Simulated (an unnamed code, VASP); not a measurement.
**One calculation of ZrS, two programs**

```xyz
2
Lattice="0.0000 2.6125 2.6125 2.6125 0.0000 2.6125 2.6125 2.6125 0.0000" Properties=species:S:1:pos:R:3 pbc="T T T"
Zr    0.0000    0.0000    0.0000
S     2.6125    2.6125    2.6125
```

Alike in both runs: task single point; functional r2SCAN; k mesh 20 × 20 × 20; occupations gaussian, width 0.15 eV; no spin polarisation.

|  | VASP | unnamed code |
| --- | --- | --- |
| version | VASP 6.6.1 | unnamed code |
| potentials or method | VASP PAW PBE potentials, release 64 (Zr_sv, S), cutoff 520 eV | scalar-relativistic, plane waves, PAW |
| valence electrons in the cell | 18 | 18 |

The unnamed code gave:

| Property | Result |
| --- | --- |
| gap on the k mesh at the Fermi level (eV) | none |
| pressure (GPa) | 0.0 |

Problem. Which values does VASP return?

Solution. gap on the k mesh at the Fermi level (eV): none; pressure (GPa): -0.1.

VASP's potentials were made for PBE, not for r2SCAN. A gap of «none» marks a metal or a gap that the smearing closes.

How long it took:

- unnamed code: 43 s of wall time on 1 thread of an Intel Xeon at 2.5 GHz (Skylake/Cascade Lake), started by `dft run input.yaml --threads 1 --pin off --max-ram 2560MiB --backend cpu --events-out ev --progress --plain --runs-dir out`.

Each time is that of a single run on a shared host, so it is rough. A run may also have computed things that aren't shown. The unnamed code was a development build.
